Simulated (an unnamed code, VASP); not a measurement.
One calculation of Ti, two programs

```xyz
2
Lattice="3.0117 0.0000 0.0000 -1.5059 2.6082 0.0000 0.0000 0.0000 4.7668" Properties=species:S:1:pos:R:3 pbc="T T T"
Ti    0.0000    1.7388    1.1917
Ti    1.5059    0.8694    3.5751
```

Change from the starting cell: mode 4 frozen in at +0.000 Å, equal normal strain along x, y and z +0.0250.

Alike in both runs: task single point; functional PBE; k mesh 18 × 18 × 10; occupations gaussian, width 0.15 eV; no spin polarisation.

|  | VASP | unnamed code |
| --- | --- | --- |
| version | VASP 6.6.1 | unnamed code |
| potentials or method | VASP PAW PBE potentials, release 64 (Ti_sv) | scalar-relativistic, plane waves, PAW |
| plane-wave cutoff (eV) | 520 | 520 |
| valence electrons in the cell | 24 | 24 |

VASP gave:

```
gap on the k mesh at the Fermi level (eV)                     : none
pressure (GPa)                                                : -7.4
traceless stress, the component that is largest in VASP (GPa) : -0.10
```

Problem. What did the unnamed code give for the same quantities?

Solution. gap on the k mesh at the Fermi level (eV): none; pressure (GPa): -7.2; traceless stress, the component that is largest in VASP (GPa): -0.10.

A gap of «none» marks a metal or a gap that the smearing closes. The functional is the same, so the differences come from potentials, cutoffs and numerics.

Time and hardware:

- unnamed code: 13 s of wall time on 1 thread of an Arm Neoverse N1, started by `dft run input.yaml --threads 1 --pin off --max-ram 2048MiB --backend cpu --events-out ev --progress --plain --runs-dir out`.

Each run was timed once on a host shared with other jobs, which can slow it. A time includes anything else that the run computed. The unnamed code was a development build. These times show the scale of the cost.
